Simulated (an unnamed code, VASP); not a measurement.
## BaTiO3: VASP beside the unnamed code

```xyz
5
Lattice="4.0193 0.0000 0.0000 0.0000 4.0193 0.0000 0.0000 0.0000 4.2604" Properties=species:S:1:pos:R:3 pbc="T T T"
Ba    2.0096    2.0096    2.1302
Ti    0.0000    0.0000    0.0000
O     2.0096    0.0000    0.0000
O     0.0000    2.0096    0.0000
O     0.0000    0.0000    2.1302
```

Change from the starting cell: strain +0.0600 x Voigt [0, 0, 1, 0, 0, 0], atoms carried along.

Alike in both runs: task single point; functional PBE; k mesh 8 × 8 × 8; occupations gaussian, width 0.05 eV; no spin polarisation.

|  | VASP | unnamed code |
| --- | --- | --- |
| version | VASP 6.6.1 | unnamed code |
| potentials or method | VASP PAW PBE potentials, release 64 (Ba_sv, Ti_sv, O_h) | scalar-relativistic, plane waves, PAW |
| plane-wave cutoff (eV) | 1340 | 420 |
| valence electrons in the cell | 40 | 40 |

The unnamed code gave:

| Property | Result |
| --- | --- |
| gap on the k mesh at the Fermi level (eV) | 1.56 |
| least direct gap on the mesh (eV) | 1.78 |
| pressure (GPa) | -7.7 |
| traceless stress, the component that is largest in VASP (GPa) | -4.75 |

**Question.** Which values does VASP return?

**Answer.** gap on the k mesh at the Fermi level (eV): 1.51; least direct gap on the mesh (eV): 1.76; pressure (GPa): -6.4; traceless stress, the component that is largest in VASP (GPa): -4.99.

The functional is the same, so the differences come from potentials, cutoffs and numerics.

Neither program's run includes spin-orbit coupling.

Cost of the runs:

- unnamed code: 7.3 s of wall time on 1 thread of an Arm Neoverse V2, started by `dft run input.yaml --threads 1 --pin off --max-ram 2560MiB --backend cpu --events-out ev --progress --plain --runs-dir out`.

Each time is that of a single run on a host shared with other jobs, which can slow it. A time includes anything else that the run computed. The unnamed code was a development build.
